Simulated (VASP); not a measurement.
# AlRu in VASP: single point with PBE

Aim: the single point of AlRu with PBE.

Everything below comes from runs of VASP 6.6.1. Logs are shortened: lines on timing, memory, paths and dates and some standing lists are left out, and cuts for length are marked.

### Step 1. The cell of the first run

The cell holds a slab with vacuum, 12 atoms: a = 4.394 Å, b = 6.214 Å, c = 24.840 Å, α = 90.00°, β = 90.00°, γ = 90.00°.

### Step 2. Single point, PBE

Input file INCAR:

```
ALGO = Normal ; DIPOL = 0.5 0.5 0.675
EDIFF = 1E-6 ; ENCUT = 400
GGA = PE ; GGA_COMPAT = F
IDIPOL = 3 ; ISIF = 2
ISMEAR = 1 ; LASPH = T
LCHARG = T ; LDIPOL = T
LELF = T ; LREAL = F
LVACPOTAV = T ; LVHAR = T
LWAVE = F ; NBANDS = 63
NELM = 120 ; NELMDL = -8
PREC = Accurate ; SIGMA = 0.1
```

Input file KPOINTS:

```
k-points
0
Gamma
  8 6 1
```

Input file POSCAR:

```
AlRu
1.0
    4.3941958054      0.0000000000      0.0000000000
    0.0000000000      6.2143313050      0.0000000000
    0.0000000000      0.0000000000     24.8397471821
Ru Al
6 6
Direct
    0.5000000000      0.2198352619      0.5929810803
    0.5000000000      0.7402231938      0.5844086539
    0.0000000000      0.2244589038      0.6803809032
    0.0000000000      0.7214956423      0.6732431485
    0.5000000000      0.2234217545      0.7536648212
    0.5000000000      0.7200049884      0.7584385812
    0.0000000000     -0.0074492851      0.5979735835
    0.0000000000      0.4552087667      0.5970151254
    0.5000000000     -0.0405102191      0.6760048244
    0.5000000000      0.4844791388      0.6723719864
    1.0000000000     -0.0373144916      0.7591638190
    1.0000000000      0.4837292697      0.7588587980
```

Potentials or basis: VASP PAW PBE potentials, release 64 (Ru_pv, Al).

On the command line:

```
$ cat potpaw_PBE.64/Ru_pv/POTCAR potpaw_PBE.64/Al/POTCAR > POTCAR
$ mpirun -np 1 vasp_std > vasp.out
```

OUTCAR:

```text
EDIFF = 1E-6
   ENCUT = 400
   GGA = PE
   ISIF = 2
   ISMEAR = 1
   LASPH = T
   LREAL = F
   NELM = 120
   NELMDL = -8
   PREC = Accurate

 ion  position               nearest neighbor table
   1  0.500  0.220  0.593-  10 2.57   7 2.61   7 2.61   9 2.62   8 2.64   8 2.64   2 2.99   3 3.09
                             3 3.09   2 3.24
   2  0.500  0.740  0.584-   9 2.65  10 2.70   7 2.72   7 2.72   8 2.84   8 2.84   1 2.99   4 3.12
                             4 3.12   1 3.24
   3  0.000  0.224  0.680-   7 2.50   8 2.52  12 2.53  11 2.54  10 2.73  10 2.73   9 2.75   9 2.75
                             5 2.85   5 2.85   1 3.09   1 3.09   4 3.09   4 3.13
   4  0.000  0.721  0.673-   8 2.51   7 2.52  12 2.59  11 2.61  10 2.65  10 2.65   9 2.65   9 2.65
                             6 3.05   6 3.05   3 3.09   2 3.12   2 3.12   3 3.13
   5  0.500  0.223  0.754-   9 2.53  10 2.59  12 2.73  12 2.73  11 2.73  11 2.73   3 2.85   3 2.85
                             6 3.09   6 3.13
   6  0.500  0.720  0.758-   9 2.53  10 2.59  12 2.64  12 2.64  11 2.66  11 2.66   4 3.05   4 3.05
                             5 3.09   5 3.13
   7  0.000  0.993  0.598-   3 2.50   4 2.52   1 2.61   1 2.61   2 2.72   2 2.72   8 2.88   9 2.94
                             9 2.94   8 3.34
   8  0.000  0.455  0.597-   4 2.51   3 2.52   1 2.64   1 2.64   2 2.84   2 2.84   7 2.88  10 2.89
                            10 2.89   7 3.34
   9  0.500  0.959  0.676-   6 2.53   5 2.53   1 2.62   4 2.65   4 2.65   2 2.65   3 2.75   3 2.75
                             7 2.94   7 2.94  10 2.95  11 3.02  11 3.02  10 3.26
  10  0.500  0.484  0.672-   1 2.57   5 2.59   6 2.59   4 2.65   4 2.65   2 2.70   3 2.73   3 2.73
                             8 2.89   8 2.89   9 2.95  12 3.07  12 3.07   9 3.26
  11  0.000  0.963  0.759-   3 2.54   4 2.61   6 2.66   6 2.66   5 2.73   5 2.73  12 2.98   9 3.02
                             9 3.02  12 3.24
  12  0.000  0.484  0.759-   3 2.53   4 2.59   6 2.64   6 2.64   5 2.73   5 2.73  11 2.98  10 3.07
                            10 3.07  11 3.24

  LATTYP: Found a simple orthorhombic cell.
 ALAT       =     4.3941958054
 B/A-ratio  =     1.4142135627
 C/A-ratio  =     5.6528539651

  Lattice vectors:

 A1 = (   4.3941958054,   0.0000000000,   0.0000000000)
 A2 = (   0.0000000000,   6.2143313050,   0.0000000000)
 A3 = (   0.0000000000,   0.0000000000,  24.8397471821)

Analysis of symmetry for initial positions (statically):
=====================================================================
 Subroutine PRICEL returns:
 Original cell was already a primitive cell.

 Routine SETGRP: Setting up the symmetry group for a
 simple orthorhombic supercell.

 Subroutine GETGRP returns: Found  2 space group operations
 (whereof  2 operations were pure point group operations)
 out of a pool of  8 trial point group operations.

The static configuration has the point symmetry C_1h.

Analysis of symmetry for dynamics (positions and initial velocities):
=====================================================================
 Subroutine PRICEL returns:
 Original cell was already a primitive cell.

 Routine SETGRP: Setting up the symmetry group for a
 simple orthorhombic supercell.

 Subroutine GETGRP returns: Found  2 space group operations
 (whereof  2 operations were pure point group operations)
 out of a pool of  8 trial point group operations.

The dynamic configuration has the point symmetry C_1h.

 Subroutine INISYM returns: Found  2 space group operations
 (whereof  2 operations are pure point group operations),
 and found     1 'primitive' translations

----------------------------------------------------------------------------------------

                                     Primitive cell

  volume of cell :     678.2987

  direct lattice vectors                    reciprocal lattice vectors
     4.394195805  0.000000000  0.000000000     0.227572927  0.000000000  0.000000000
     0.000000000  6.214331305  0.000000000     0.000000000  0.160918360  0.000000000
     0.000000000  0.000000000 24.839747182     0.000000000  0.000000000  0.040258059

  length of vectors
     4.394195805  6.214331305 24.839747182     0.227572927  0.160918360  0.040258059

  position of ions in fractional coordinates (direct lattice)
     0.500000000  0.219835262  0.592981080
     0.500000000  0.740223194  0.584408654
[... 40 lines left out ...]

  Length of vectors
     0.028446616  0.026819727  0.040258059

  Shift w.r.t. Gamma in fractional coordinates (k-lattice)
     0.000000000  0.000000000  0.000000000

 Subroutine IBZKPT returns following result:
 ===========================================

 Found     20 irreducible k-points:

 Following reciprocal coordinates:
            Coordinates               Weight
  0.000000  0.000000  0.000000      1.000000
  0.125000  0.000000  0.000000      2.000000
  0.250000  0.000000  0.000000      2.000000
  0.375000  0.000000  0.000000      2.000000
  0.500000  0.000000  0.000000      1.000000
  0.000000  0.166667  0.000000      2.000000
[... 12 lines left out ...]
  0.375000  0.500000  0.000000      2.000000
  0.500000  0.500000  0.000000      1.000000
   k-points           NKPTS =     20   k-points in BZ     NKDIM =     20   number of bands    NBANDS=     63
   number of dos      NEDOS =    301   number of ions     NIONS =     12
   total plane-waves  NPLWV = 204120
   dimension x,y,z NGX =    30 NGY =   42 NGZ =  162
   dimension x,y,z NGXF=    60 NGYF=   84 NGZF=  324
   ions per type =               6   6
   NGX,Y,Z   is equivalent  to a cutoff of  11.35, 11.24, 10.84 a.u.
   NGXF,Y,Z  is equivalent  to a cutoff of  22.70, 22.47, 21.68 a.u.
 SYSTEM =  unknown system
   PREC   = accura    normal or accurate (medium, high low for compatibility)
   ISTART =      0    job   : 0-new  1-cont  2-samecut
   ICHARG =      2    charge: 1-file 2-atom 10-const
   ISPIN  =      1    spin polarized calculation?
   LNONCOLLINEAR =      F non collinear calculations
   LSORBIT =      F    spin-orbit coupling
   LASPH  =      T    aspherical Exc in radial PAW
   ENCUT  =  400.0 eV  29.40 Ry    5.42 a.u.   7.17 10.13 40.51*2*pi/ulx,y,z
   NELM   =    120;   NELMIN=  2; NELMDL= -8     # of ELM steps
   EDIFF  = 0.1E-05   stopping-criterion for ELM
   LREAL  =      F    real-space projection
   EDIFFG = 0.1E-04   stopping-criterion for IOM
   NSW    =      0    number of steps for IOM
   IBRION =     -1    ionic relax: 0-MD 1-quasi-New 2-CG
   NFREE  =      0    steps in history (QN), initial steepest desc. (CG)
   ISIF   =      2    stress and relaxation
   ISYM   =      2    0-nonsym 1-usesym 2-fastsym
   POTIM  = 0.5000    time-step for ionic-motion
   TEBEG  =    0.0;   TEEND  =   0.0 temperature during run
   PSTRESS=    0.0 pullay stress
   NELECT =     102.0000    total number of electrons
   NUPDOWN=      -1.0000    fix difference up-down
   EMIN   =  10.00;   EMAX   =-10.00  energy-range for DOS
   EFERMI =   0.00;   METHOD = LEGACY
   ISMEAR =     1;   SIGMA  =   0.10  broadening in eV -4-tet -1-fermi 0-gaus
   EFERMI_NEDOS =   21; number of points for ismear=-14 and -15
   IALGO  =     38    algorithm
   IMIX   =      4    mixing-type and parameters
     AMIX     =   0.40;   BMIX     =  1.00
     AMIX_MAG =   1.60;   BMIX_MAG =  1.00
  volume/ion in A,a.u.               =      56.52       381.45
  Fermi-wavevector in a.u.,A,eV,Ry     =   0.870565  1.645129 10.311631  0.757884
  Thomas-Fermi vector in A             =   1.989548
   LORBIT       =      0    0 simple, 1 ext, 2 COOP (PROOUT), +10 PAW based schemes
   GGA     = PE    functional components
   LHFCALC =     F    Hartree Fock is set to
   AEXX    =    0.0000 exact exchange contribution
   IVDW    =     0    specifies the selected vdW correction
   LEPSILON=     F    determine dielectric tensor
   LRPA    =     F    only Hartree local field effects (RPA)
 non-spin polarized calculation
 Methfessel and Paxton  Order N= 1 SIGMA  =   0.10
  energy-cutoff  :      400.00
  volume of cell :      678.30
 maximum number of plane-waves:     12374
 NGX is ok and might be reduce to    30
   NGX = 15   NGY = 21   NGZ = 81

 dipolmoment           0.000000      0.000000      0.013063 electrons x Angstroem

 number of electron     102.0000018 magnetization

 dipolmoment           0.000000      0.000000     -0.010435 electrons x Angstroem

 Free energy of the ion-electron system (eV)
  ---------------------------------------------------
  ext. energy  EPLUGINS =         0.00000000
  ---------------------------------------------------
  free energy    TOTEN  =       -77.13607187 eV

  energy without entropy =      -77.13036357  energy(sigma->0) =      -77.13416911

 E-fermi :  -0.9097     XC(G=0):  -3.9010

 val. band max:       -0.9109623961   @ k =   0.0000   0.1667   0.0000
 cond. band min:      -0.8998475187   @ k =   0.1250   0.3333   0.0000
 fundamental gap:      0.0111148774
 Fermi energy:        -0.9096661268

 k-point     1 :       0.0000    0.0000    0.0000
  band No.  band energies     occupation
      1     -43.0274      2.00000
      2     -43.0252      2.00000
      3     -43.0217      2.00000
      4     -42.8765      2.00000
      5     -42.8451      2.00000
      6     -42.8289      2.00000
[... 1309 lines left out ...]
     62       2.9714      0.00000
     63       3.6782      0.00000

------------------------ aborting loop because EDIFF is reached ----------------------------------------

  FORCE on cell =-STRESS in cart. coord.  units (eV):
  Direction    XX          YY          ZZ          XY          YZ          ZX
  --------------------------------------------------------------------------------------
  -------------------------------------------------------------------------------------
  Total      -21.9689559    -17.3828351     -2.2580332      0.0000000      0.5286950      0.0000000
  in kB      -51.8918339    -41.0591746     -5.3335937      0.0000000      1.2488055      0.0000000
  external PRESSURE =     -32.7615340 kB  Pullay stress =       0.0000000 kB

 VOLUME and BASIS-vectors are now :
 -----------------------------------------------------------------------------
  energy-cutoff  :      400.00
  volume of cell :      678.30
      direct lattice vectors                 reciprocal lattice vectors
     4.394195805  0.000000000  0.000000000     0.227572927  0.000000000  0.000000000
     0.000000000  6.214331305  0.000000000     0.000000000  0.160918360  0.000000000
     0.000000000  0.000000000 24.839747182     0.000000000  0.000000000  0.040258059

 POSITION                                       TOTAL-FORCE (eV/Angst)
 -----------------------------------------------------------------------------------
      2.19710      1.36613     14.72950         0.000000      0.013375      0.193677
      2.19710      4.59999     14.51656         0.000000     -0.243791      1.735348
      0.00000      1.39486     16.90049         0.000000     -0.042914     -0.066700
      0.00000      4.48361     16.72319         0.000000      0.081439      0.236453
      2.19710      1.38842     18.72084         0.000000      0.089898      0.206822
      2.19710      4.47435     18.83942         0.000000     -0.042487     -0.160658
      0.00000      6.16804     14.85351         0.000000     -0.483362     -0.667160
      0.00000      2.82882     14.82970         0.000000      0.488867     -0.742413
      2.19710      5.96259     16.79179         0.000000      0.177797     -0.581102
      2.19710      3.01071     16.70155         0.000000     -0.012065     -0.083034
      0.00000      5.98245     18.85744         0.000000     -0.088784     -0.053061
      0.00000      3.00605     18.84986         0.000000      0.062028     -0.018171
 -----------------------------------------------------------------------------------
    total drift:                                0.000000     -0.000529     -0.001936

  FREE ENERGIE OF THE ION-ELECTRON SYSTEM (eV)
  ---------------------------------------------------
  free  energy   TOTEN  =       -77.1360718742 eV

  energy  without entropy=      -77.1303635741  energy(sigma->0) =      -77.13416911

 vacuum level on the upper side and lower side of the slab         3.719         3.788
```

Run time: 16 min. Hardware: 1 thread of AMD EPYC 9R45 (Zen 5), shared host; peak memory 0.72 GiB.

Results:

```yaml
Free_energy: -77.1361 eV
Largest_force: 1.752 eV/Å
Band_gap_on_the_k_mesh: zero (bands 51 and 52 overlap by 0.66 eV)
```

Forces in eV/Å, atoms in the order of the input:
```
Ru   0.000  0.013  0.194
Ru   0.000 -0.244  1.735
Ru   0.000 -0.043 -0.067
Ru   0.000  0.081  0.236
Ru   0.000  0.090  0.207
Ru   0.000 -0.042 -0.161
Al   0.000 -0.483 -0.667
Al   0.000  0.489 -0.742
Al   0.000  0.178 -0.581
Al   0.000 -0.012 -0.083
Al   0.000 -0.089 -0.053
Al   0.000  0.062 -0.018
```
